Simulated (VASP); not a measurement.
# PbSeS in VASP: settings compared, part 2 of 2

VASP 6.6.1. Earlier steps stand in the parts before.

## (5) Single point, r2SCAN

This run uses another cell than the first one.

Input file POSCAR:

```
PbSeS
1.0
    3.8024350133      0.0000000000      0.0000000000
   -1.9012175066      3.2930053177      0.0000000000
    0.0000000000      0.0000000000     30.6034323592
Pb S Se
1 1 1
Direct
    0.3333333333      0.6666666667      0.2963727763
    0.6666666667      0.3333333333      0.3494938654
    0.6666666667      0.3333333333      0.2363873383
```

Input file INCAR.step1:

```
SYSTEM = PbSeS
  ALGO = Normal
  DIPOL = 0.5 0.5 0.294
  EDIFF = 1E-4
  ENCUT = 520
  GGA = PE
  IDIPOL = 3
  ISMEAR = -1
  LASPH = .True.
  LCHARG = .False.
  LDIPOL = .True.
  LREAL = .False.
  LWAVE = .True.
  NBANDS = 20
  NELM = 80
  PREC = Accurate
  SIGMA = 0.02
```

Input file INCAR.step2:

```
SYSTEM = PbSeS
  ALGO = Normal
  DIPOL = 0.5 0.5 0.294
  EDIFF = 1E-6
  ENCUT = 520
  IDIPOL = 3
  ISIF = 2
  ISMEAR = -1
  ISTART = 1
  LASPH = .True.
  LCHARG = .True.
  LDIPOL = .True.
  LELF = .True.
  LMIXTAU = .True.
  LREAL = .False.
  LVACPOTAV = .True.
  LVHAR = .True.
  LWAVE = .False.
  METAGGA = R2SCAN
  NBANDS = 20
  NELM = 80
  PREC = Accurate
  SIGMA = 0.02
```

Input file KPOINTS:

```
k-points
0
Gamma
  12 12 1
  0 0 0
```

Potentials or basis: VASP PAW PBE potentials, release 64 (Pb_d, S, Se).

Started as:

```bash
> cat potpaw_PBE.64/Pb_d/POTCAR potpaw_PBE.64/S/POTCAR potpaw_PBE.64/Se/POTCAR > POTCAR
> cp INCAR.step1 INCAR
> mpirun -np 1 vasp_std > vasp.out
> cp INCAR.step2 INCAR
> mpirun -np 1 vasp_std > vasp.out
```

OUTCAR:

```text
SYSTEM = PbSeS
   EDIFF = 1E-6
   ENCUT = 520
   ISIF = 2
   ISMEAR = -1
   ISTART = 1
   LASPH = .True.
   LREAL = .False.
   METAGGA = R2SCAN
   NELM = 80
   PREC = Accurate

 ion  position               nearest neighbor table
   1  0.333  0.667  0.296-   2 2.73   2 2.73   2 2.73   3 2.86   3 2.86   3 2.86
   2  0.667  0.333  0.349-   1 2.73   1 2.73   1 2.73
   3  0.667  0.333  0.236-   1 2.86   1 2.86   1 2.86

  LATTYP: Found a hexagonal cell.
 ALAT       =     3.8024350133
 C/A-ratio  =     8.0483774876

  Lattice vectors:

 A1 = (   3.8024350133,   0.0000000000,   0.0000000000)
 A2 = (  -1.9012175066,   3.2930053177,   0.0000000000)
 A3 = (   0.0000000000,   0.0000000000,  30.6034323592)

Analysis of symmetry for initial positions (statically):
=====================================================================
 Subroutine PRICEL returns:
 Original cell was already a primitive cell.

 Routine SETGRP: Setting up the symmetry group for a
 hexagonal supercell.

 Subroutine GETGRP returns: Found  6 space group operations
 (whereof  6 operations were pure point group operations)
 out of a pool of 24 trial point group operations.

The static configuration has the point symmetry C_3v.

Analysis of symmetry for dynamics (positions and initial velocities):
=====================================================================
 Subroutine PRICEL returns:
 Original cell was already a primitive cell.

 Routine SETGRP: Setting up the symmetry group for a
 hexagonal supercell.

 Subroutine GETGRP returns: Found  6 space group operations
 (whereof  6 operations were pure point group operations)
 out of a pool of 24 trial point group operations.

The dynamic configuration has the point symmetry C_3v.

 Subroutine INISYM returns: Found  6 space group operations
 (whereof  6 operations are pure point group operations),
 and found     1 'primitive' translations

----------------------------------------------------------------------------------------

                                     Primitive cell

  volume of cell :     383.1990

  direct lattice vectors                    reciprocal lattice vectors
     3.802435013  0.000000000  0.000000000     0.262989373  0.151836985  0.000000000
    -1.901217507  3.293005318  0.000000000     0.000000000  0.303673971  0.000000000
     0.000000000  0.000000000 30.603432359     0.000000000  0.000000000  0.032676073

  length of vectors
     3.802435013  3.802435013 30.603432359     0.303673971  0.303673971  0.032676073

  position of ions in fractional coordinates (direct lattice)
     0.333333333  0.666666667  0.296372776
     0.666666667  0.333333333  0.349493865
     0.666666667  0.333333333  0.236387338

  ion indices of the primitive-cell ions
   primitive index   ion index
                 1           1
                 2           2
                 3           3

----------------------------------------------------------------------------------------

 KPOINTS: k-points

Automatic generation of k-mesh.
 Grid dimensions read from file:
 generate k-points for:   12   12    1

 Generating k-lattice:

  Cartesian coordinates                     Fractional coordinates (reciprocal lattice)
     0.021915781  0.012653082  0.000000000     0.083333333  0.000000000  0.000000000
     0.000000000  0.025306164  0.000000000     0.000000000  0.083333333  0.000000000
     0.000000000  0.000000000  0.032676073     0.000000000  0.000000000  1.000000000

  Length of vectors
     0.025306164  0.025306164  0.032676073

  Shift w.r.t. Gamma in fractional coordinates (k-lattice)
     0.000000000  0.000000000  0.000000000

 Subroutine IBZKPT returns following result:
 ===========================================

 Found     19 irreducible k-points:

 Following reciprocal coordinates:
            Coordinates               Weight
  0.000000  0.000000  0.000000      1.000000
  0.083333 -0.000000  0.000000      6.000000
  0.166667 -0.000000  0.000000      6.000000
  0.250000 -0.000000  0.000000      6.000000
  0.333333 -0.000000  0.000000      6.000000
  0.416667 -0.000000  0.000000      6.000000
[... 11 lines left out ...]
  0.333333  0.250000  0.000000     12.000000
  0.333333  0.333333  0.000000      2.000000
   k-points           NKPTS =     19   k-points in BZ     NKDIM =     19   number of bands    NBANDS=     20
   number of dos      NEDOS =    301   number of ions     NIONS =      3
   total plane-waves  NPLWV = 188160
   dimension x,y,z NGX =    28 NGY =   28 NGZ =  240
   dimension x,y,z NGXF=    56 NGYF=   56 NGZF=  480
   ions per type =               1   1   1
   NGX,Y,Z   is equivalent  to a cutoff of  12.24, 12.24, 13.04 a.u.
   NGXF,Y,Z  is equivalent  to a cutoff of  24.48, 24.48, 26.07 a.u.
 SYSTEM =  PbSeS
   PREC   = accura    normal or accurate (medium, high low for compatibility)
   ISTART =      1    job   : 0-new  1-cont  2-samecut
   ICHARG =      0    charge: 1-file 2-atom 10-const
   ISPIN  =      1    spin polarized calculation?
   LNONCOLLINEAR =      F non collinear calculations
   LSORBIT =      F    spin-orbit coupling
   LASPH  =      T    aspherical Exc in radial PAW
   ENCUT  =  520.0 eV  38.22 Ry    6.18 a.u.   7.07  7.07 56.90*2*pi/ulx,y,z
   NELM   =     80;   NELMIN=  2; NELMDL=  0     # of ELM steps
   EDIFF  = 0.1E-05   stopping-criterion for ELM
   LREAL  =      F    real-space projection
   EDIFFG = 0.1E-04   stopping-criterion for IOM
   NSW    =      0    number of steps for IOM
   IBRION =     -1    ionic relax: 0-MD 1-quasi-New 2-CG
   NFREE  =      0    steps in history (QN), initial steepest desc. (CG)
   ISIF   =      2    stress and relaxation
   ISYM   =      2    0-nonsym 1-usesym 2-fastsym
   POTIM  = 0.5000    time-step for ionic-motion
   TEBEG  =    0.0;   TEEND  =   0.0 temperature during run
   PSTRESS=    0.0 pullay stress
   NELECT =      26.0000    total number of electrons
   NUPDOWN=      -1.0000    fix difference up-down
   EMIN   =  10.00;   EMAX   =-10.00  energy-range for DOS
   EFERMI =   0.00;   METHOD = LEGACY
   ISMEAR =    -1;   SIGMA  =   0.02  broadening in eV -4-tet -1-fermi 0-gaus
   EFERMI_NEDOS =   21; number of points for ismear=-14 and -15
   IALGO  =     38    algorithm
   IMIX   =      4    mixing-type and parameters
     AMIX     =   0.40;   BMIX     =  1.00
     AMIX_MAG =   1.60;   BMIX_MAG =  1.00
  volume/ion in A,a.u.               =     127.73       861.98
  Fermi-wavevector in a.u.,A,eV,Ry     =   0.667715  1.261798  6.066067  0.445843
  Thomas-Fermi vector in A             =   1.742406
   LORBIT       =      0    0 simple, 1 ext, 2 COOP (PROOUT), +10 PAW based schemes
   METAGGA = R2SCAN    functional components
   LHFCALC =     F    Hartree Fock is set to
   AEXX    =    0.0000 exact exchange contribution
   IVDW    =     0    specifies the selected vdW correction
   LEPSILON=     F    determine dielectric tensor
   LRPA    =     F    only Hartree local field effects (RPA)
 non-spin polarized calculation
  energy-cutoff  :      520.00
  volume of cell :      383.20
 maximum number of plane-waves:     10359
   NGX = 15   NGY = 15   NGZ =113

 number of electron      26.0000002 magnetization

 dipolmoment           0.000000      0.000000      0.023663 electrons x Angstroem

 Free energy of the ion-electron system (eV)
  ---------------------------------------------------
  ext. energy  EPLUGINS =         0.00000000
  ---------------------------------------------------
  free energy    TOTEN  =       -78.07991742 eV

  energy without entropy =      -78.07746188  energy(sigma->0) =      -78.07868965

 E-fermi :  -4.2267     XC(G=0):  -2.2750

 val. band max:       -4.2289164466   @ k =   0.4167  -0.0000   0.0000
 cond. band min:      -4.2085239603   @ k =   0.0833  -0.0000   0.0000
 fundamental gap:      0.0203924863
 Fermi energy:        -4.2266661989

 k-point     1 :       0.0000    0.0000    0.0000
  band No.  band energies     occupation
      1     -21.6041      2.00000
      2     -21.6041      2.00000
      3     -21.5019      2.00000
      4     -21.4701      2.00000
      5     -21.4701      2.00000
      6     -18.3635      2.00000
[... 12 lines left out ...]
     19       2.2225      0.00000
[... 398 lines left out ...]
      4     -21.5197      2.00000
      5     -21.4130      2.00000
      6     -16.5383      2.00000
[... 12 lines left out ...]
     19       4.9785      0.00000
     20       5.1784      0.00000

------------------------ aborting loop because EDIFF is reached ----------------------------------------

 vacuum level on the upper side and lower side of the slab       (xc-potential included)         0.098        -0.137

  FORCE on cell =-STRESS in cart. coord.  units (eV):
  Direction    XX          YY          ZZ          XY          YZ          ZX
  --------------------------------------------------------------------------------------
  -------------------------------------------------------------------------------------
  Total        0.0206955      0.0206955      0.0311694      0.0000000      0.0000000      0.0000000
  in kB        0.0865292      0.0865292      0.1303209      0.0000000      0.0000000      0.0000000
  external PRESSURE =       0.1011264 kB  Pullay stress =       0.0000000 kB

 VOLUME and BASIS-vectors are now :
 -----------------------------------------------------------------------------
  energy-cutoff  :      520.00
  volume of cell :      383.20
      direct lattice vectors                 reciprocal lattice vectors
     3.802435013  0.000000000  0.000000000     0.262989373  0.151836985  0.000000000
    -1.901217507  3.293005318  0.000000000     0.000000000  0.303673971  0.000000000
     0.000000000  0.000000000 30.603432359     0.000000000  0.000000000  0.032676073

 POSITION                                       TOTAL-FORCE (eV/Angst)
 -----------------------------------------------------------------------------------
     -0.00000      2.19534      9.07002        -0.000000      0.000000      0.010985
      1.90122      1.09767     10.69571        -0.000000     -0.000000      0.010155
      1.90122      1.09767      7.23426         0.000000     -0.000000     -0.021141
 -----------------------------------------------------------------------------------
    total drift:                               -0.000000      0.000000      0.001160

  FREE ENERGIE OF THE ION-ELECTRON SYSTEM (eV)
  ---------------------------------------------------
  free  energy   TOTEN  =       -78.0799174160 eV

  energy  without entropy=      -78.0774618802  energy(sigma->0) =      -78.07868965

 vacuum level on the upper side and lower side of the slab         2.266         1.924
```

Run time: 14 min. Hardware: 1 thread of Intel Xeon Platinum 8488C (Sapphire Rapids), shared host; peak memory 0.6 GiB.

Results:

```yaml
Free_energy: -78.0799 eV
Largest_force: 0.021 eV/Å
Band_gap_on_the_k_mesh: zero (bands 13 and 14 overlap by 0.22 eV)
Work_function_of_the_upper_face: 6.49 eV
Work_function_of_the_lower_face: 6.15 eV
```

Forces on the atoms (eV/Å):
```
Pb   0.000  0.000  0.011
S    0.000  0.000  0.010
Se   0.000  0.000 -0.021
```

Caveat: the PAW data sets were made with another functional, which shifts forces and pressure a little; spin-orbit coupling is left out, which moves the levels of the heavy elements.

## (6) The runs side by side

| task | level | cell | cutoff (eV) | gap on the mesh (eV) | largest force (eV/Å) |
| --- | --- | --- | --- | --- | --- |
| single point | PBE | a = 3.824, b = 3.824, c = 30.603 Å, angles 90.0, 90.0, 120.0°, 3 atoms, atomic positions A | 520 | none | 0.02 |
| relaxation of cell and atoms | PBE | relaxed from a = 3.484, b = 3.484, c = 18.000 Å, angles 90.0, 90.0, 120.0°, 3 atoms, atomic positions B | 600 | none | - |
| single point | r2SCAN | a = 3.802, b = 3.802, c = 30.603 Å, angles 90.0, 90.0, 120.0°, 3 atoms, atomic positions C | 520 | none | 0.02 |

Alike in all rows: potentials or basis VASP PAW PBE potentials, release 64 (Pb_d, S, Se); no spin polarisation; k mesh 12 × 12 × 1; smearing fermi-dirac 0.02 eV.

Caveats: spin-orbit coupling is left out, which moves the levels of the heavy elements; the PAW data sets were made with another functional, which shifts forces and pressure a little (at least some runs).

Total energies depend on the potentials used, so only differences within one code and one set of settings carry meaning.
